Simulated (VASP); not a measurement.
Write the native input for VASP 6.6.1 that does the following.

```yaml
Task: single point
Functional: PBE
Dispersion: D3(BJ)
Potentials_or_basis: VASP PAW PBE potentials, release 64 (Zr_sv, S)
Cutoff: 400 eV
k_mesh: 2 × 2 × 1
Occupations: fermi-dirac, width 0.05 eV
Spin: collinear spin, zero start
Starting_moments: "[0.0, 0.0, 0.0, 0.0, 0.0, 0.0, 0.0, 0.0, 0.0, 0.0, 0.0, 0.0, 0.0] μB"
Dipole_correction: no
Further_INCAR_settings: ALGO = Normal; EDIFF = 1e-06; NBANDS = 67; NELMDL = -8
```

The structure of Zr4S9 lies in POSCAR:

```
Zr4S9
1.0
    7.3600000000      0.0000000000      0.0000000000
   -3.6800000000      6.3739470000      0.0000000000
    0.0000000000      0.0000000000     15.9000000000
Zr S
4 9
Direct
   -0.0022838570     -0.0090242357      0.1225866667
    0.0094219116      0.5039623015      0.1513889937
    0.4882879747      0.0082186124      0.1696574214
    0.5172638125      0.4963651251      0.1770867296
    0.2447336261      0.1494270348      0.2409920126
    0.1826905274      0.3576710004      0.0623110692
    0.3278172139      0.6650336126      0.2521943396
    0.1856889045      0.8318068851      0.0574515723
    0.8690906525      0.1969948919      0.2616398742
    0.6609190493      0.3298011421      0.0729129560
    0.8689186959      0.7122205440      0.2380610692
    0.6346930475      0.8198257689      0.0734262893
    0.6083441196      0.2453523696      0.2875868553
```

These files were run (other wordings do the same):

INCAR

```
SYSTEM = Zr4S9
ALGO = Normal ; EDIFF = 1E-6
ENCUT = 400 ; GGA = PE
GGA_COMPAT = .False. ; ISIF = 2
ISMEAR = -1 ; ISPIN = 2
IVDW = 12 ; LASPH = .True.
LCHARG = .False. ; LMAXMIX = 4
LORBIT = 11 ; LREAL = .False.
LWAVE = .False. ; MAGMOM = 0 0 0 0 0 0 0 0 0 0 0 0 0
NBANDS = 67 ; NELM = 200
NELMDL = -8 ; PREC = Accurate
SIGMA = 0.05
```

KPOINTS

```
k-points
0
Gamma
  2 2 1
  0 0 0
```

Potentials or basis: VASP PAW PBE potentials, release 64 (Zr_sv, S).

Launch:

```bash
$ cat potpaw_PBE.64/Zr_sv/POTCAR potpaw_PBE.64/S/POTCAR > POTCAR
$ mpirun -np 1 vasp_std > vasp.out
```

Results of the run:

| Quantity | Value |
| --- | --- |
| Largest force | 0.846 eV/Å |
| Band gap on the k mesh | 1.20 eV (least direct gap 1.36 eV) |
| Net moment | 0.00 μB per cell |
| Valence electrons inside the program's atomic spheres | Zr 9.76, 9.62, 9.70, 9.65; S 3.75, 3.76, 3.77, 3.67, 3.78, 3.66 (each value once) |
| Dispersion energy per atom | -0.253 eV |

Caveat: the k points lie up to 0.49 Å⁻¹ apart; there is no dipole correction, which matters where the two faces differ.

Run time: 14 min on 1 thread of Oxide Virtual Turin-like Processor, with other jobs on the host, peak memory 0.78 GiB.
